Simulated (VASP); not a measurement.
# Hf8HO16 (a cell with a defect) in VASP: notebook

Runs on Hf8HO16 (a cell with a defect). Level: PBE. Tasks: single point.

Program: VASP 6.6.1. These are calculated values, not measurements. Logs are shortened: lines on timing, memory, paths and dates and some standing lists are left out, and cuts for length are marked.

## 1. The cell of the first run

The cell holds a defect, 25 atoms: a = 7.471 Å, b = 6.784 Å, c = 7.336 Å, α = 63.75°, β = 65.72°, γ = 61.72°.

## 2. Single point, PBE

INCAR

```
SYSTEM = Hf8HO16
PREC = Accurate
ENCUT = 520
EDIFF = 1E-6
ISMEAR = -1
SIGMA = 0.01
LREAL = .False.
LASPH = .True.
NELM = 120
ALGO = Normal
ISIF = 2
LWAVE = .False.
LCHARG = .False.
GGA = PE
NBANDS = 106
NELECT = 176.0
GGA_COMPAT = .False.
```

KPOINTS

```
regular mesh
0
Gamma
  1 1 1
  0 0 0
```

POSCAR

```
Hf8HO16
1.0
   -0.8929106200      5.2124939800      5.2775973300
    4.2687115500      0.0000000000      5.2725637200
    5.1616221700      5.2124939800     -0.0050336100
Hf O H
8 16 1
Direct
    0.4511719623      0.2631781422      0.0104117261
    0.9370245552      0.7673273400      0.5335165285
    0.0200663321      0.7778290049      0.9267316841
    0.5149385410      0.2832128020      0.4427647389
    0.0594774385      0.2390530328      0.4840637441
    0.5571591282      0.7359219660      0.9908578976
    0.4946073628      0.7204279901      0.5545274895
    0.9948467293      0.2260284791      0.0509329222
    0.1403274743      0.8409688728      0.6054037934
    0.6478893476      0.3327435896      0.1064310566
    0.1107673717      0.4177822103      0.1274488141
    0.6095641588      0.9181169076      0.6342162080
    0.3720299819      0.6556627567      0.8935792900
    0.8742691113      0.1475204113      0.3888547491
    0.3939411824      0.0869672279      0.3668420204
    0.8975365806      0.5856865152      0.8606149951
    0.3058676804      0.0220966462      0.0557244452
    0.8050684233      0.5260637419      0.5536429390
    0.0607498009      0.1226173013      0.7964261426
    0.5647634637      0.6177115100      0.2984405481
    0.2023165921      0.4907435821      0.4294219400
    0.7096529621      0.9751191270      0.9437629577
    0.4455985893      0.3811090327      0.6989906433
    0.9854019138      0.8489494591      0.1966040023
    0.1184450436      0.7102247848      0.2250226553
```

Potentials or basis: VASP PAW PBE potentials, release 64 (Hf_pv, O, H).

Run with:

```
$ cat potpaw_PBE.64/Hf_pv/POTCAR potpaw_PBE.64/O/POTCAR potpaw_PBE.64/H/POTCAR > POTCAR
$ mpirun -np 1 vasp_gam > vasp.out
```

OUTCAR:

```text
SYSTEM = Hf8HO16
   PREC = Accurate
   ENCUT = 520
   EDIFF = 1E-6
   ISMEAR = -1
   LREAL = .False.
   LASPH = .True.
   NELM = 120
   ISIF = 2
   GGA = PE
   NELECT = 176.0

 ion  position               nearest neighbor table
   1  0.451  0.263  0.010-  22 2.07  23 2.07  10 2.16  11 2.19  17 2.21  13 2.25  15 2.29   6 3.33
                             8 3.42   7 3.43   4 3.46   3 3.47   5 3.50   6 3.58
   2  0.937  0.767  0.534-  12 2.09   9 2.11  16 2.12  21 2.13  24 2.19  14 2.20  25 2.21  18 2.21
                             3 3.23   6 3.39   5 3.40   7 3.40   4 3.44   8 3.56   5 3.56
   3  0.020  0.778  0.927-  22 2.04   9 2.07  24 2.13  11 2.16  16 2.20  19 2.22  13 2.29  25 2.38
                             2 3.23   5 3.39   6 3.43   7 3.44   8 3.45   1 3.47   8 3.52
   4  0.515  0.283  0.443-  23 2.05  21 2.10  12 2.17  10 2.18  20 2.18  15 2.26  14 2.31   7 3.33
                             6 3.40   5 3.43   2 3.44   1 3.46   8 3.53   7 3.60
   5  0.059  0.239  0.484-  18 2.06  19 2.07  15 2.15  14 2.19  21 2.23   9 2.28  11 2.30   3 3.39
                             2 3.40   4 3.43   8 3.45   7 3.49   1 3.50   2 3.56
   6  0.557  0.736  0.991-  17 2.04  20 2.05  13 2.14  16 2.20  22 2.23  12 2.30  10 2.31   1 3.33
                             2 3.39   4 3.40   3 3.43   8 3.46   7 3.47   1 3.58
   7  0.495  0.720  0.555-  18 2.05  20 2.07  15 2.17  13 2.18  23 2.21  12 2.25   9 2.28   4 3.33
                             2 3.40   1 3.43   3 3.44   6 3.47   5 3.49   4 3.60
   8  0.995  0.226  0.051-  17 2.07  19 2.07  16 2.14  14 2.17  11 2.21  10 2.24  24 2.32   1 3.42
                             3 3.45   5 3.45   6 3.46   3 3.52   4 3.53   2 3.56
   9  0.140  0.841  0.605-   3 2.07   2 2.11   5 2.28   7 2.28
  10  0.648  0.333  0.106-   1 2.16   4 2.18   8 2.24   6 2.31
  11  0.111  0.418  0.127-   3 2.16   1 2.19   8 2.21   5 2.30
  12  0.610  0.918  0.634-   2 2.09   4 2.17   7 2.25   6 2.30
  13  0.372  0.656  0.894-   6 2.14   7 2.18   1 2.25   3 2.29
  14  0.874  0.148  0.389-   8 2.17   5 2.19   2 2.20   4 2.31
  15  0.394  0.087  0.367-   5 2.15   7 2.17   4 2.26   1 2.29
  16  0.898  0.586  0.861-   2 2.12   8 2.14   6 2.20   3 2.20
  17  0.306  0.022  0.056-   6 2.04   8 2.07   1 2.21
  18  0.805  0.526  0.554-   7 2.05   5 2.06   2 2.21
  19  0.061  0.123  0.796-   5 2.07   8 2.07   3 2.22
  20  0.565  0.618  0.298-   6 2.05   7 2.07   4 2.18
  21  0.202  0.491  0.429-   4 2.10   2 2.13   5 2.23
  22  0.710  0.975  0.944-   3 2.04   1 2.07   6 2.23
  23  0.446  0.381  0.699-   4 2.05   1 2.07   7 2.21
  24  0.985  0.849  0.197-  25 1.01   3 2.13   2 2.19   8 2.32
  25  0.118  0.710  0.225-  24 1.01   2 2.21   3 2.38

  LATTYP: Found a base centered monoclinic cell.
 ALAT       =    10.3232492488
 B/A-ratio  =     1.0098552993
 C/A-ratio  =     0.6571515129
 COS(beta)  =    -0.6284796796

  Lattice vectors:

 A1 = (  -5.1616221700,   5.2124939800,   0.0050336100)
 A2 = (  -5.1616221700,  -5.2124939800,   0.0050336100)
 A3 = (   4.2687115500,   0.0000000000,   5.2725637200)

Analysis of symmetry for initial positions (statically):
[... 163 lines left out ...]
   EFERMI_NEDOS =   21; number of points for ismear=-14 and -15
   IALGO  =     38    algorithm
   IMIX   =      4    mixing-type and parameters
     AMIX     =   0.40;   BMIX     =  1.00
     AMIX_MAG =   1.60;   BMIX_MAG =  1.00
  volume/ion in A,a.u.               =      11.36        76.64
  Fermi-wavevector in a.u.,A,eV,Ry     =   1.395844  2.637763 26.509332  1.948381
  Thomas-Fermi vector in A             =   2.519256
   LORBIT       =      0    0 simple, 1 ext, 2 COOP (PROOUT), +10 PAW based schemes
   GGA     = PE    functional components
   LHFCALC =     F    Hartree Fock is set to
   AEXX    =    0.0000 exact exchange contribution
   IVDW    =     0    specifies the selected vdW correction
   LEPSILON=     F    determine dielectric tensor
   LRPA    =     F    only Hartree local field effects (RPA)
 non-spin polarized calculation
  energy-cutoff  :      520.00
  volume of cell :      283.94
 maximum number of plane-waves:      3825
 NGX is ok and might be reduce to    54
   NGX = 27   NGY = 25   NGZ = 27

 number of electron     176.0000006 magnetization

 Free energy of the ion-electron system (eV)
  ---------------------------------------------------
  ext. energy  EPLUGINS =         0.00000000
  ---------------------------------------------------
  free energy    TOTEN  =      -251.22587201 eV

  energy without entropy =     -251.22587201  energy(sigma->0) =     -251.22587201

 E-fermi :   3.2094     XC(G=0): -11.2958

 val. band max:        2.8838209906   @ k =   0.0000   0.0000   0.0000
 cond. band min:       7.2035610910   @ k =   0.0000   0.0000   0.0000
 fundamental gap:      4.3197401004
 Fermi energy:         3.2094161313

 k-point     1 :       0.0000    0.0000    0.0000
  band No.  band energies     occupation
      1     -26.8275      2.00000
      2     -26.6615      2.00000
      3     -26.6359      2.00000
      4     -26.6021      2.00000
      5     -26.5870      2.00000
      6     -26.5697      2.00000
[... 92 lines left out ...]
     99       8.5512      0.00000
    100       8.7985      0.00000
 [bands above 100 left out]

------------------------ aborting loop because EDIFF is reached ----------------------------------------

  FORCE on cell =-STRESS in cart. coord.  units (eV):
  Direction    XX          YY          ZZ          XY          YZ          ZX
  --------------------------------------------------------------------------------------
  -------------------------------------------------------------------------------------
  Total      -13.2291185     -9.1390756    -18.7732726      3.4714778      0.0320657      0.5334614
  in kB      -74.6474755    -51.5687361   -105.9312765     19.5883842      0.1809357      3.0101436
  external PRESSURE =     -77.3824960 kB  Pullay stress =       0.0000000 kB

 VOLUME and BASIS-vectors are now :
 -----------------------------------------------------------------------------
  energy-cutoff  :      520.00
  volume of cell :      283.94
      direct lattice vectors                 reciprocal lattice vectors
    -0.892910620  5.212493980  5.277597330    -0.096792351  0.095923372  0.078363895
     4.268711550  0.000000000  5.272563720     0.096977163 -0.095923372  0.111147536
     5.161622170  5.212493980 -0.005033610     0.096792351  0.095923372 -0.078363895

 POSITION                                       TOTAL-FORCE (eV/Angst)
 -----------------------------------------------------------------------------------
      0.77432      2.40600      3.76868        -0.035698     -0.045828     -0.042055
      5.19263      7.66519      8.98834        -0.004733     -0.003407     -0.045999
      8.08585      4.93518      4.20239         0.010017     -0.033402      0.028498
      3.03454      4.99202      4.20867         0.034691     -0.022826      0.052935
      3.46589      2.83321      1.57188         0.041159      0.038237      0.037801
      7.75838      8.06903      6.81567         0.044728      0.019740      0.046703
[... 17 lines left out ...]
      3.75884      6.16120      9.67570         0.044153     -0.101434      0.021999
      4.08747      1.79032      4.36868        -0.058759      0.087150     -0.000476
 -----------------------------------------------------------------------------------
    total drift:                                0.000249      0.001052     -0.000414

  FREE ENERGIE OF THE ION-ELECTRON SYSTEM (eV)
  ---------------------------------------------------
  free  energy   TOTEN  =      -251.2258720081 eV

  energy  without entropy=     -251.2258720081  energy(sigma->0) =     -251.22587201
```

It took 2.1 min on 1 thread of AMD EPYC 7R13, shared host; peak memory 0.38 GiB.

Results:

| Property | Result |
| --- | --- |
| Free energy | -251.2259 eV |
| Largest force | 0.113 eV/Å |

Forces on the atoms (eV/Å):
```
Hf  -0.036 -0.046 -0.042
Hf  -0.005 -0.003 -0.046
Hf   0.010 -0.033  0.028
Hf   0.035 -0.023  0.053
Hf   0.041  0.038  0.038
Hf   0.045  0.020  0.047
Hf  -0.032  0.044 -0.040
Hf  -0.018  0.028 -0.010
O    0.074 -0.005 -0.052
O    0.050  0.005 -0.015
O   -0.051 -0.009  0.017
O   -0.075  0.009  0.028
O   -0.055  0.001  0.023
O   -0.051  0.017  0.019
O    0.058 -0.004 -0.024
O    0.043 -0.012  0.016
O   -0.022 -0.022  0.040
O   -0.012 -0.025  0.032
O    0.005 -0.034 -0.040
O    0.014 -0.027 -0.053
O    0.023  0.041 -0.046
O   -0.006  0.031 -0.037
O   -0.021  0.021  0.040
O    0.044 -0.101  0.022
H   -0.059  0.087  0.000
```

Levels at points of the mesh, in eV from the Fermi level:
```
           k point  band 86  band 87  band 88  band 89  band 90  band 91
(0.00, 0.00, 0.00)    -0.68    -0.52    -0.33     3.99     4.47     4.50
```

Caveat: the k points lie up to 1.11 Å⁻¹ apart, too coarse for converged energies, forces and pressures; the cell carries a net charge on a neutralising background, which shifts energy and pressure; the cell is charged against a uniform background, so pressure and absolute levels hang on convention; spin-orbit coupling is left out, which moves the levels of the heavy elements.

## 3. Single point, PBE

INCAR

```
SYSTEM = Hf8HO16
ALGO = Normal
EDIFF = 1E-6
ENCUT = 520
GGA = PE
GGA_COMPAT = .FALSE.
ISIF = 2
ISMEAR = -1
LASPH = .TRUE.
LCHARG = .FALSE.
LREAL = .FALSE.
LWAVE = .FALSE.
NBANDS = 106
NELECT = 176.0
NELM = 120
PREC = Accurate
SIGMA = 0.01
```

KPOINTS

```
k-points
0
G
  1 1 1
  0 0 0
```

POSCAR

```
Hf8HO16
1.0
   -0.8929106200      5.2124939800      5.2775973300
    4.2687115500      0.0000000000      5.2725637200
    5.1616221700      5.2124939800     -0.0050336100
Hf O H
8 16 1
Direct
    0.4448506547      0.2668633611      0.0155351701
    0.9385376075      0.7640875997      0.5126778046
    0.0086621870      0.7768762996      0.9469748994
    0.5038705122      0.2788327578      0.4522982235
    0.0497111283      0.2360733825      0.4933376985
    0.5681339674      0.7189464670      0.9793608684
    0.4836709985      0.7176337621      0.5599242087
    0.9705634524      0.2230529368      0.0606653140
    0.1309261019      0.8405417824      0.6080131040
    0.6355398318      0.3401422277      0.1082274923
    0.1084890136      0.4071706479      0.1301756797
    0.6025277741      0.9131035438      0.6386126975
    0.3668538365      0.6520990216      0.8956302985
    0.8617542359      0.1555758836      0.3943486308
    0.3902791169      0.0804043332      0.3642181924
    0.8914613763      0.5792723811      0.8652365249
    0.2934878360     -0.0006947821      0.0823229395
    0.7934191829      0.5179545991      0.5642297633
    0.0598405714      0.1137292063      0.8059389330
    0.5437462567      0.6237589282      0.3016165507
    0.1949327936      0.4749783965      0.4431049182
    0.6949815762      0.9723649674      0.9469655539
    0.4361771576      0.3714549972      0.7084613230
    0.9368089529      0.8765521387      0.2027662251
    0.3033517769      0.9197553052      0.2291989533
```

Potentials or basis: VASP PAW PBE potentials, release 64 (Hf_pv, O, H).

Run with:

```
$ cat potpaw_PBE.64/Hf_pv/POTCAR potpaw_PBE.64/O/POTCAR potpaw_PBE.64/H/POTCAR > POTCAR
$ mpirun -np 1 vasp_gam > vasp.out
```

It took 2.2 min on 1 thread of AMD EPYC 7R13, shared host; peak memory 0.38 GiB.

The run converged. Its results:

```
Free energy   : -251.3935 eV
Largest force : 0.145 eV/Å
```

Forces on the atoms (eV/Å):
```
Hf  -0.006 -0.036  0.000
Hf  -0.025 -0.034 -0.050
Hf   0.039 -0.034  0.043
Hf   0.043 -0.027  0.035
Hf   0.051  0.035  0.046
Hf  -0.009  0.030  0.023
Hf  -0.019  0.046 -0.038
Hf  -0.010 -0.001 -0.062
O    0.052 -0.001 -0.017
O    0.040 -0.006  0.009
O   -0.057 -0.001  0.030
O   -0.056  0.009  0.013
O   -0.071  0.019  0.025
O   -0.067 -0.002  0.021
O    0.046 -0.003 -0.020
O    0.076 -0.009 -0.044
O   -0.064 -0.111  0.067
O   -0.022 -0.029  0.040
O    0.026 -0.035 -0.051
O    0.012 -0.011 -0.038
O    0.014  0.031 -0.048
O    0.010  0.029 -0.033
O   -0.025  0.027  0.041
O   -0.015  0.026  0.044
H    0.038  0.088 -0.038
```

Levels at points of the mesh, in eV from the Fermi level:
```tsv
k point	band 85	band 86	band 87	band 88	band 89	band 90	band 91	band 92
(0.00, 0.00, 0.00)	-0.92	-0.64	-0.48	-0.30	4.08	4.38	4.65	4.75
```

Caveat: the k points lie up to 1.11 Å⁻¹ apart, too coarse for converged energies, forces and pressures; the cell carries a net charge on a neutralising background, which shifts energy and pressure; the cell is charged against a uniform background, so pressure and absolute levels hang on convention; spin-orbit coupling is left out, which moves the levels of the heavy elements.

## 4. Single point, PBE

INCAR

```
SYSTEM = Hf8HO16
  PREC = Accurate
  ENCUT = 520
  EDIFF = 1E-6
  ISMEAR = -1
  SIGMA = 0.01
  LREAL = .FALSE.
  LASPH = .TRUE.
  NELM = 120
  ALGO = Normal
  ISIF = 2
  LWAVE = .FALSE.
  LCHARG = .FALSE.
  GGA = PE
  NELECT = 176.0
  NBANDS = 106
  GGA_COMPAT = .FALSE.
```

KPOINTS

```
regular mesh
0
G
  1 1 1
  0 0 0
```

POSCAR

```
Hf8HO16
1.0
   -0.8929106200      5.2124939800      5.2775973300
    4.2687115500      0.0000000000      5.2725637200
    5.1616221700      5.2124939800     -0.0050336100
Hf O H
8 16 1
Direct
    0.4511719131      0.2631781802      0.0104117375
    0.9370245587      0.7673273231      0.5335166120
    0.0200663220      0.7778289759      0.9267317020
    0.5149385687      0.2832127536      0.4427647915
    0.0594774033      0.2390531192      0.4840637520
    0.5571590936      0.7359219259      0.9908578501
    0.4946073276      0.7204280812      0.5545275052
    0.9948467136      0.2260285661      0.0509329115
    0.1403274874      0.8409687639      0.6054038295
    0.6478893810      0.3327435302      0.1064311064
    0.1107673009      0.4177822087      0.1274488016
    0.6095642517      0.9181168757      0.6342161775
    0.3720300285      0.6556626773      0.8935792989
    0.8742691965      0.1475203729      0.3888547563
    0.3939411895      0.0869672885      0.3668420393
    0.8975366455      0.5856864252      0.8606150253
    0.3058677302      0.0220966090      0.0557244380
    0.8050684531      0.5260637617      0.5536429483
    0.0607497473      0.1226174265      0.7964261107
    0.5647635047      0.6177114288      0.2984405618
    0.2023165787      0.4907436389      0.4294218967
    0.7096530656      0.9751190661      0.9437629447
    0.4455985725      0.3811090233      0.6989905672
    0.9854019506      0.8489494223      0.1966040188
    0.1184449970      0.7102248309      0.2250226419
```

Run with:

```
$ cat potpaw_PBE.64/Hf_pv/POTCAR potpaw_PBE.64/O/POTCAR potpaw_PBE.64/H/POTCAR > POTCAR
$ mpirun -np 1 vasp_gam > vasp.out
```

Wall time 2.2 min (1 thread of AMD EPYC 7R13, shared host); peak memory 0.38 GiB.

It converged, with:

```
Free energy   : -251.2259 eV
Largest force : 0.113 eV/Å
```

Forces in eV/Å, atoms in the order of the input:
```
Hf  -0.036 -0.046 -0.042
Hf  -0.005 -0.003 -0.046
Hf   0.010 -0.033  0.029
Hf   0.035 -0.023  0.053
Hf   0.041  0.038  0.038
Hf   0.045  0.020  0.047
Hf  -0.032  0.044 -0.040
Hf  -0.018  0.028 -0.010
O    0.074 -0.005 -0.052
O    0.050  0.005 -0.015
O   -0.051 -0.009  0.017
O   -0.075  0.009  0.028
O   -0.055  0.001  0.023
O   -0.051  0.017  0.019
O    0.058 -0.004 -0.024
O    0.043 -0.012  0.016
O   -0.022 -0.022  0.040
O   -0.012 -0.025  0.032
O    0.005 -0.034 -0.040
O    0.014 -0.027 -0.053
O    0.023  0.041 -0.046
O   -0.006  0.031 -0.037
O   -0.021  0.021  0.040
O    0.044 -0.101  0.022
H   -0.059  0.087  0.000
```

Levels at points of the mesh, in eV from the Fermi level:
| k point | band 86 | band 87 | band 88 | band 89 | band 90 | band 91 |
| --- | --- | --- | --- | --- | --- | --- |
| (0.00, 0.00, 0.00) | -0.68 | -0.52 | -0.33 | 3.99 | 4.47 | 4.50 |

Caveat: the k points lie up to 1.11 Å⁻¹ apart, too coarse for converged energies, forces and pressures; the cell carries a net charge on a neutralising background, which shifts energy and pressure; the cell is charged against a uniform background, so pressure and absolute levels hang on convention; spin-orbit coupling is left out, which moves the levels of the heavy elements.
